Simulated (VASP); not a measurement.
# HfN (I-4m2) in VASP: single point with PBEsol

Aim: the single point of HfN with PBEsol.

All numbers are computed with VASP 6.6.1; they aren't measurements. Logs are shortened: lines on timing, memory, paths and dates and some standing lists are left out, and cuts for length are marked.

## 1. The cell of the first run

Symmetry: I-4m2, No. 119, tetragonal system. The conventional cell has a = 3.545 Å, b = 3.545 Å, c = 4.721 Å, α = 90.00°, β = 90.00°, γ = 90.00°. Hf (site symmetry -4m2) has 4 N at 2.13 Å within 2.8 Å. Within 2.8 Å of N (site symmetry -4m2) lie 4 Hf at 2.13 Å.

## 2. Single point, PBEsol (strain +0.030 along x and y, -0.030 along z)

The input, INCAR:

```
SYSTEM = HfN
ALGO     = Normal         ! electronic algorithm
EDIFF    = 1E-6           ! SCF threshold, eV
ENCUT    = 520            ! plane-wave cutoff, eV
GGA      = PS             ! functional
ISIF     = 2              ! what is computed and relaxed
ISMEAR   = 0              ! smearing method
LASPH    = .True.         ! aspherical terms in the spheres
LCHARG   = .False.        ! write CHGCAR
LREAL    = .False.        ! projectors in reciprocal space
LWAVE    = .False.        ! write WAVECAR
NBANDS   = 14             ! bands
NELM     = 60             ! most SCF steps
PREC     = Accurate       ! precision mode
SIGMA    = 0.15           ! smearing width, eV
```

The input, KPOINTS:

```
k-points
0
Gamma
  22 22 22
  0 0 0
```

The input, POSCAR:

```
HfN
1.0
    0.0000000000      2.5065401481      2.3605281007
    2.5065401481      0.0000000000      2.3605281007
    2.5065401481      2.5065401481      0.0000000000
Hf N
1 1
Direct
    0.0000000000      0.0000000000      0.0000000000
    0.7500000000      0.7500000000      0.7500000000
```

Potentials or basis: VASP PAW PBE potentials, release 64 (Hf_pv, N).

The run is started by

```console
$ cat potpaw_PBE.64/Hf_pv/POTCAR potpaw_PBE.64/N/POTCAR > POTCAR
$ mpirun -np 1 vasp_std > vasp.out
```

OUTCAR:

```text
SYSTEM = HfN
   EDIFF = 1E-6
   ENCUT = 520
   GGA = PS
   ISIF = 2
   ISMEAR = 0
   LASPH = .True.
   LREAL = .False.
   NELM = 60
   PREC = Accurate

 ion  position               nearest neighbor table
   1  0.000  0.000  0.000-   2 2.13   2 2.13   2 2.13   2 2.13
   2  0.750  0.750  0.750-   1 2.13   1 2.13   1 2.13   1 2.13

  LATTYP: Found a body centered tetragonal cell.
 ALAT       =     3.5447830721
 C/A-ratio  =     1.3318321898

  Lattice vectors:

 A1 = (   0.0000000000,  -2.5065401481,  -2.3605281007)
 A2 = (   0.0000000000,   2.5065401481,  -2.3605281007)
 A3 = (   2.5065401481,   0.0000000000,   2.3605281007)

Analysis of symmetry for initial positions (statically):
=====================================================================
 Subroutine PRICEL returns:
 Original cell was already a primitive cell.

 Routine SETGRP: Setting up the symmetry group for a
 body centered tetragonal supercell.

 Subroutine GETGRP returns: Found  8 space group operations
 (whereof  8 operations were pure point group operations)
 out of a pool of 16 trial point group operations.

The static configuration has the point symmetry D_2d.

Analysis of symmetry for dynamics (positions and initial velocities):
=====================================================================
 Subroutine PRICEL returns:
 Original cell was already a primitive cell.

 Routine SETGRP: Setting up the symmetry group for a
 body centered tetragonal supercell.

 Subroutine GETGRP returns: Found  8 space group operations
 (whereof  8 operations were pure point group operations)
 out of a pool of 16 trial point group operations.

The dynamic configuration has the point symmetry D_2d.

 Subroutine INISYM returns: Found  8 space group operations
 (whereof  8 operations are pure point group operations),
 and found     1 'primitive' translations

----------------------------------------------------------------------------------------

                                     Primitive cell

  volume of cell :      29.6612

  direct lattice vectors                    reciprocal lattice vectors
     0.000000000  2.506540148  2.360528101    -0.199478153  0.199478153  0.211817008
     2.506540148  0.000000000  2.360528101     0.199478153 -0.199478153  0.211817008
     2.506540148  2.506540148  0.000000000     0.199478153  0.199478153 -0.211817008

  length of vectors
     3.443085307  3.443085307  3.544783072     0.352774024  0.352774024  0.352774024

[... 90 lines left out ...]
   PSTRESS=    0.0 pullay stress
   NELECT =      15.0000    total number of electrons
   NUPDOWN=      -1.0000    fix difference up-down
   EMIN   =  10.00;   EMAX   =-10.00  energy-range for DOS
   EFERMI =   0.00;   METHOD = LEGACY
   ISMEAR =     0;   SIGMA  =   0.15  broadening in eV -4-tet -1-fermi 0-gaus
   EFERMI_NEDOS =   21; number of points for ismear=-14 and -15
   IALGO  =     38    algorithm
   IMIX   =      4    mixing-type and parameters
     AMIX     =   0.40;   BMIX     =  1.00
     AMIX_MAG =   1.60;   BMIX_MAG =  1.00
  volume/ion in A,a.u.               =      14.83       100.08
  Fermi-wavevector in a.u.,A,eV,Ry     =   1.304295  2.464760 23.146025  1.701185
  Thomas-Fermi vector in A             =   2.435240
   LORBIT       =      0    0 simple, 1 ext, 2 COOP (PROOUT), +10 PAW based schemes
   GGA     = PS    functional components
   LHFCALC =     F    Hartree Fock is set to
   AEXX    =    0.0000 exact exchange contribution
   IVDW    =     0    specifies the selected vdW correction
   LEPSILON=     F    determine dielectric tensor
   LRPA    =     F    only Hartree local field effects (RPA)
 non-spin polarized calculation
 Gauss-broadening in eV      SIGMA  =   0.15
  energy-cutoff  :      520.00
  volume of cell :       29.66
 maximum number of plane-waves:       821
 NGX is ok and might be reduce to    28

 number of electron      15.0000001 magnetization

 Free energy of the ion-electron system (eV)
  ---------------------------------------------------
  ext. energy  EPLUGINS =         0.00000000
  ---------------------------------------------------
  free energy    TOTEN  =       -22.22147478 eV

  energy without entropy =      -22.21395821  energy(sigma->0) =      -22.21771650

 E-fermi :   5.6047     XC(G=0): -11.3868

 val. band max:        5.6028532934   @ k =   0.3182   0.0000   0.1818
 cond. band min:       5.6069487207   @ k =   0.4545   0.3182   0.1364
 fundamental gap:      0.0040954274
 Fermi energy:         5.6047384013

 k-point     1 :       0.0000    0.0000    0.0000
  band No.  band energies     occupation
      1     -25.4937      2.00000
      2     -25.4812      2.00000
      3     -25.4812      2.00000
      4     -10.4957      2.00000
      5       0.1212      2.00000
      6       0.1212      2.00000
      7       0.2739      2.00000
      8       4.8335      2.00000
      9       7.4004      0.00000
     10       8.1453      0.00000
     11      11.8172      0.00000
     12      11.8172      0.00000
     13      12.7475      0.00000
     14      17.9066      0.00000
[... 377 lines left out ...]
      1     -25.9456      2.00000
      2     -25.5593      2.00000
      3     -25.5428      2.00000
      4      -9.3946      2.00000
      5      -0.1364      2.00000
      6       0.6116      2.00000
      7       0.8657      2.00000
      8       7.0053      0.00000
      9       8.1286      0.00000
     10       8.2352      0.00000
     11       9.8221      0.00000
     12      11.0142      0.00000
     13      11.0770      0.00000
     14      14.8508      0.00000

 [... further k-points ...]

------------------------ aborting loop because EDIFF is reached ----------------------------------------

  FORCE on cell =-STRESS in cart. coord.  units (eV):
  Direction    XX          YY          ZZ          XY          YZ          ZX
  --------------------------------------------------------------------------------------
  -------------------------------------------------------------------------------------
  Total       -1.7298194     -1.7298194     -0.2002089      0.0000000      0.0000000      0.0000000
  in kB      -93.4378531    -93.4378531    -10.8144762      0.0000000      0.0000000      0.0000000
  external PRESSURE =     -65.8967274 kB  Pullay stress =       0.0000000 kB

 VOLUME and BASIS-vectors are now :
 -----------------------------------------------------------------------------
  energy-cutoff  :      520.00
  volume of cell :       29.66
      direct lattice vectors                 reciprocal lattice vectors
     0.000000000  2.506540148  2.360528101    -0.199478153  0.199478153  0.211817008
     2.506540148  0.000000000  2.360528101     0.199478153 -0.199478153  0.211817008
     2.506540148  2.506540148  0.000000000     0.199478153  0.199478153 -0.211817008

 POSITION                                       TOTAL-FORCE (eV/Angst)
 -----------------------------------------------------------------------------------
      0.00000      0.00000      0.00000        -0.000000     -0.000000      0.000000
      3.75981      3.75981      3.54079         0.000000      0.000000      0.000000
 -----------------------------------------------------------------------------------
    total drift:                                0.000000      0.000000     -0.000000

  FREE ENERGIE OF THE ION-ELECTRON SYSTEM (eV)
  ---------------------------------------------------
  free  energy   TOTEN  =       -22.2214747848 eV

  energy  without entropy=      -22.2139582107  energy(sigma->0) =      -22.21771650
```

OSZICAR:

```text
N       E                     dE             d eps       ncg     rms          rms(c)
DAV:   1     0.403268185741E+02    0.40327E+02   -0.77283E+03 23384   0.975E+02
DAV:   2    -0.230600966996E+02   -0.63387E+02   -0.59237E+02 31554   0.230E+02
DAV:   3    -0.255304598319E+02   -0.24704E+01   -0.24603E+01 27228   0.377E+01
DAV:   4    -0.255446414153E+02   -0.14182E-01   -0.14179E-01 27498   0.339E+00
DAV:   5    -0.255447850990E+02   -0.14368E-03   -0.14368E-03 27528   0.302E-01    0.539E+01
DAV:   6    -0.223755908853E+02    0.31692E+01   -0.11719E+01 25962   0.235E+01    0.391E+01
DAV:   7    -0.222510665749E+02    0.12452E+00   -0.68919E-01 24792   0.728E+00    0.245E+01
DAV:   8    -0.222297918580E+02    0.21275E-01   -0.11375E-01 27732   0.296E+00    0.634E+00
DAV:   9    -0.222216859289E+02    0.81059E-02   -0.22150E-02 26016   0.111E+00    0.175E+00
DAV:  10    -0.222215224189E+02    0.16351E-03   -0.16586E-03 28356   0.361E-01    0.348E-01
DAV:  11    -0.222214772177E+02    0.45201E-04   -0.13555E-04 26160   0.107E-01    0.865E-02
DAV:  12    -0.222214748940E+02    0.23237E-05   -0.21479E-05 31266   0.358E-02    0.237E-02
DAV:  13    -0.222214747848E+02    0.10917E-06   -0.84094E-07 15788   0.885E-03
   1 F= -.22221475E+02 E0= -.22217716E+02  d E =-.751657E-02
```

Wall time 2.6 min (1 thread of Intel Xeon 6975P-C (Granite Rapids), shared host); peak memory 0.46 GiB.

What came out:

```yaml
Free_energy: -22.2215 eV
Pressure: -6.6 GPa
Band_gap_on_the_k_mesh: zero (an odd number of electrons rules out a gap without spin polarisation)
```

Levels at points of the mesh, in eV from the Fermi level:
```tsv
k point	band 6	band 7	band 8	band 9	band 10	band 11
(0.00, 0.00, 0.00)	-5.48	-5.33	-0.77	1.80	2.54	6.21
(0.50, 0.00, 0.00)	-5.01	-4.71	1.49	2.68	2.70	4.04
(0.50, 0.50, 0.00)	-3.72	-3.72	-0.89	2.18	3.96	4.61
(0.50, 0.00, 0.50)	-3.66	-3.46	-1.27	1.94	4.08	4.57
```

Caveat: the cell differs from its parent crystal (strain +0.030 along x and y, -0.030 along z); the stress differs along the axes, from -9 to -1 GPa; the PAW data sets were made with another functional, which shifts forces and pressure a little; spin-orbit coupling is left out, which moves the levels of the heavy elements; an odd number of electrons without spin polarisation forces a metal; a magnetic or distorted state may lie lower.
